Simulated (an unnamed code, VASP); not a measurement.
**HfTe2H: VASP beside the unnamed code**

```
Hf Te H
1.0
     3.90483    0.00000    0.00000
    -1.95241    3.38168    0.00000
     0.00000    0.00000   20.88999
Hf Te H
1 2 1
Direct
  0.00000 0.00000 0.27741
  0.33333 0.66667 0.36333
  0.66667 0.33333 0.19148
  0.33333 0.00000 0.52130
```

Alike in both runs: task single point; functional PBE; dispersion D3(BJ); k mesh 9 × 9 × 1; occupations gaussian, width 0.1 eV; collinear spin.

```csv
,VASP,unnamed code
version,VASP 6.6.1,unnamed code
potentials or method,"VASP PAW PBE potentials, release 64 (Hf_pv, Te, H), cutoff 400 eV","scalar-relativistic, plane waves, PAW"
valence electrons in the cell,23,59
```

```tsv
	VASP	unnamed code	unnamed code less VASP
gap on the k mesh at the Fermi level (eV)	none	none	-
rms of the force components (eV/Å)	0.018	0.012	-0.0063
net moment per atom (μB)	0.25	0.25	0.000
size of the moment on the site where the two differ most (μB)	0.38	0.92	+0.542
work function, face that differs most (eV)	4.74	4.73	-0.009
```

Site moments also hang on the region over which each program counts them. Atom by atom the forces differ by 0.011 eV/Å (rms over components). A gap of «none» marks a metal or a gap that the smearing closes. VASP's potentials hold 23 valence electrons a cell and the unnamed code's 59, so a difference there can come from the potentials and not from the codes. The unnamed code's warnings: stability check not made.

Neither program's run includes spin-orbit coupling.

Cost of the runs:

|  | VASP | unnamed code |
| --- | --- | --- |
| wall time | not given | 246 s |
| run on | 1 core | 1 thread |
| processor | Intel Xeon 8259CL | Arm Neoverse N1 |
| launch command | `mpirun -np 1 vasp_std > vasp.out` | `dft run input.yaml --threads 1 --pin off --max-ram 3072MiB --backend cpu --events-out ev --progress --plain --runs-dir out` |

Each time is that of a single run on a host shared with other jobs, which can slow it. A run may also have computed things that aren't shown. The unnamed code was a development build.
